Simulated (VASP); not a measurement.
InP, 2 atoms in the cell. It takes space group F-43m (No. 216, cubic). Conventional cell: a = 5.769 Å, b = 5.769 Å, c = 5.769 Å, α = 90.00°, β = 90.00°, γ = 90.00°. Within 3.3 Å of In (site symmetry -43m) lie 4 P at 2.50 Å. P (site symmetry -43m) has 4 In at 2.50 Å within 3.3 Å. 

| Item | Value |
| --- | --- |
| Program | VASP 6.6.1 |
| Task | single point |
| Functional | LDA |
| Potentials or basis | VASP PAW LDA potentials, release 64 (In_d, P) |
| Cutoff | 500 eV |
| k mesh | 10 × 10 × 10 |
| Occupations | gaussian, width 0.01 eV |
| Spin | no spin polarisation |
| Dipole correction | no |
| Further INCAR settings | ALGO = Normal; EDIFF = 1e-06; NBANDS = 16 |

Potentials or basis: VASP PAW LDA potentials, release 64 (In_d, P).

The run is started by

```console
$ cat potpaw_LDA.64/In_d/POTCAR potpaw_LDA.64/P/POTCAR > POTCAR
$ mpirun -np 1 vasp_std > vasp.out
```

Hardware: 1 thread of Intel Xeon 8481C (shared host).

**Question.** Estimate the wall time of this run.

**Answer.** It took 32 s on 1 thread of Intel Xeon 8481C (shared host), peak memory 0.17 GiB. Counts: scf iterations 13, k points 47.
